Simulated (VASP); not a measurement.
Write the native input for VASP 6.6.1 that does the following.

```yaml
Task: single point
Functional: PBE
Potentials_or_basis: VASP PAW PBE potentials, release 64 (Hg)
Cutoff: 520 eV
k_mesh: 16 × 16 × 16
Occupations: fermi-dirac, width 0.05 eV
Spin: no spin polarisation
Dipole_correction: no
Further_INCAR_settings: ALGO = Normal; EDIFF = 1e-07; NBANDS = 12
```

The structure of Hg lies in POSCAR:

```
Hg
1.0
   -1.6403231215      1.6403231215      1.6403231215
    1.6403231215     -1.6403231215      1.6403231215
    1.6403231215      1.6403231215     -1.6403231215
Hg
1
Direct
    0.0000000000      0.0000000000      0.0000000000
```

One way to write it, as run:

INCAR

```
PREC = Accurate
ENCUT = 520
EDIFF = 1E-7
ISMEAR = -1
SIGMA = 0.05
LREAL = F
LASPH = T
NELM = 100
ALGO = Normal
ISIF = 2
LWAVE = F
LCHARG = T
GGA = PE
LELF = T
LVHAR = T
NBANDS = 12
```

KPOINTS

```
regular mesh
0
Gamma
  16 16 16
```

Potentials or basis: VASP PAW PBE potentials, release 64 (Hg).

The run is started by

```sh
$ cat potpaw_PBE.64/Hg/POTCAR > POTCAR
$ mpirun -np 1 vasp_std > vasp.out
```

It gave:

The pressure is 41.7 GPa. The band gap on the k mesh is zero (bands 6 and 7 overlap by 4.26 eV).

Caveat: the cell stands under pressure; spin-orbit coupling is left out, which moves the levels of the heavy elements.

Run time: 17 s on 1 thread of Intel(R) Xeon(R) Platinum 8275CL CPU @ 3.00GHz (Skylake/Cascade Lake) (shared host), peak memory 0.16 GiB.
